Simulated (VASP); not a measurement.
Input of a VASP 6.6.1 run:

Contents of INCAR:

```
SYSTEM = TiB2
PREC = Accurate ; ENCUT = 420
EDIFF = 1E-8 ; ISMEAR = -1
SIGMA = 0.08 ; LREAL = .False.
LASPH = .True. ; NELM = 120
ALGO = Normal ; ISIF = 2
LWAVE = .False. ; LCHARG = .False.
GGA = PS ; LEFG = .True.
NBANDS = 16 ; GGA_COMPAT = .False.
```

Contents of KPOINTS:

```
Automatic mesh
0
Gamma
  15 15 13
  0 0 0
```

File POSCAR:

```
TiB2
1.0
    3.1200741476      0.0000000000      0.0000000000
   -1.5600370738      2.7020634736      0.0000000000
    0.0000000000      0.0000000000      3.2284000000
Ti B
1 2
Direct
    0.0000000000      0.0000000000      0.0000000000
    0.3333333333      0.6666666667      0.5000000000
    0.6666666667      0.3333333333      0.5000000000
```

Potentials or basis: VASP PAW PBE potentials, release 64 (Ti_sv, B).

Launch:

```bash
$ cat potpaw_PBE.64/Ti_sv/POTCAR potpaw_PBE.64/B/POTCAR > POTCAR
$ mpirun -np 1 vasp_std > vasp.out
```

(1) Estimate the pressure.

(2) Estimate the band gap on the k mesh.

## Answers

(1) -18.9 GPa.

(2) zero (bands 9 and 10 overlap by 0.74 eV).

Caveat: the cell differs from its parent crystal (equal xx and yy strain of +3 %); the stress differs along the axes, from -23 to -12 GPa; without QUAD_EFG the Cq values of the log hold for a quadrupole moment of 1 mb, not for the nuclei; the PAW data sets were made with another functional, which shifts forces and pressure a little.

Timing: the VASP run behind this (3 atoms in its input) took 55 s of wall time on one MPI rank of Intel Xeon 8481C. The host was shared, so the time is rough.
